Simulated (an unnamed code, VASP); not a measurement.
# AlRuN in VASP and in the unnamed code

```
Al Ru N
1.0
     1.92010   -2.14125    0.00000
     1.92010    2.14125    0.00000
    -1.88964    0.00000    5.44345
Al Ru N
1 1 1
Direct
  0.00000 0.00000 0.00000
  0.50000 0.50000 0.50000
  0.50000 0.50000 0.00000
```

Alike in both runs: task relaxation of cell and atoms; functional PBE; k mesh 7 × 7 × 4; occupations gaussian, width 0.2 eV; collinear spin.

|  | VASP | unnamed code |
| --- | --- | --- |
| version | VASP 6.6.1 | unnamed code |
| potentials or method | VASP PAW PBE potentials, release 64 (Al, Ru_pv, N) | scalar-relativistic, plane waves, PAW |
| plane-wave cutoff (eV) | 600 | 420 |
| valence electrons in the cell | 22 | 24 |

VASP gave:

| Property | Result |
| --- | --- |
| gap on the k mesh at the Fermi level, each at its own relaxed structure (eV) | none |
| net moment per atom (μB) | 0.00 |
| relaxed volume (Å³/atom) | 10.87 |
| relaxed length of the cell vector where the two differ most in proportion (Å) | 2.770 |

Q: Estimate the unnamed code's values.

A: gap on the k mesh at the Fermi level, each at its own relaxed structure (eV): none; net moment per atom (μB): 0.00; relaxed volume (Å³/atom): 10.87; relaxed length of the cell vector where the two differ most in proportion (Å): 2.771.

A gap of «none» marks a metal or a gap that the smearing closes. VASP's potentials hold 22 valence electrons a cell and the unnamed code's 24, so a difference there can come from the potentials and not from the codes. The unnamed code's warnings: seeded moment not kept.

Noted on VASP's run: the volume moved by over 15 %.

How long it took:

- unnamed code: 51 s of wall time on 1 thread of an Intel Xeon 6975P-C (Granite Rapids), started by `dft run input.yaml --threads 1 --pin off --max-ram 2560MiB --backend cpu --events-out ev --progress --plain --runs-dir out`.

Each run was timed once on a shared host, so it is rough. The unnamed code's time covers its whole relaxation, of 13 steps. The unnamed code was a development build. These times show the scale of the cost.
